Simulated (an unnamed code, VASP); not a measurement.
**MnF2: VASP beside the unnamed code**

```
CELL_PARAMETERS angstrom
0.00000 2.61798 2.61798
2.61798 0.00000 2.61798
2.61798 2.61798 0.00000
ATOMIC_POSITIONS crystal
Mn 0.00000 0.00000 0.00000
F 0.25000 0.25000 0.25000
F 0.75000 0.75000 0.75000
```

Change from the starting cell: relaxed end of: species swapped into the BaF2 type (Fm-3m, No. 225).

Alike in both runs: task single point; functional PBE; k mesh 6 × 6 × 6; occupations gaussian, width 0.1 eV; collinear spin.

|  | VASP | unnamed code |
| --- | --- | --- |
| version | VASP 6.6.1 | unnamed code |
| potentials or method | VASP PAW PBE potentials, release 64 (Mn_pv, F) | scalar-relativistic, plane waves, PAW |
| plane-wave cutoff (eV) | 520 | 420 |
| valence electrons in the cell | 27 | 29 |

|  | VASP | unnamed code | unnamed code less VASP |
| --- | --- | --- | --- |
| gap on the k mesh at the Fermi level (eV) | 1.95 | 1.92 | -0.028 |
| least direct gap on the mesh (eV) | 1.95 | 1.92 | -0.028 |
| pressure (GPa) | -0.2 | 0.0 | +0.18 |
| net moment per atom (μB) | 1.67 | 1.67 | 0.000 |
| size of the moment on the site where the two differ most (μB) | 4.61 | 4.35 | -0.258 |

Site moments also hang on the region over which each program counts them. VASP's potentials hold 27 valence electrons a cell and the unnamed code's 29, so a difference there can come from the potentials and not from the codes.

Time and hardware:

|  | VASP | unnamed code |
| --- | --- | --- |
| wall time | not given | 2.9 s |
| run on | 1 core | 1 thread |
| processor | virtual AMD Turin | Arm Neoverse V2 |
| launch command | `mpirun -np 1 vasp_std > vasp.out` | `dft run input.yaml --threads 1 --pin off --max-ram 3072MiB --backend cpu --events-out ev --progress --plain --runs-dir out` |

Each run was timed once on a host shared with other jobs, which can slow it. A run may also have computed things that aren't shown. The unnamed code was a development build. These times show the scale of the cost.
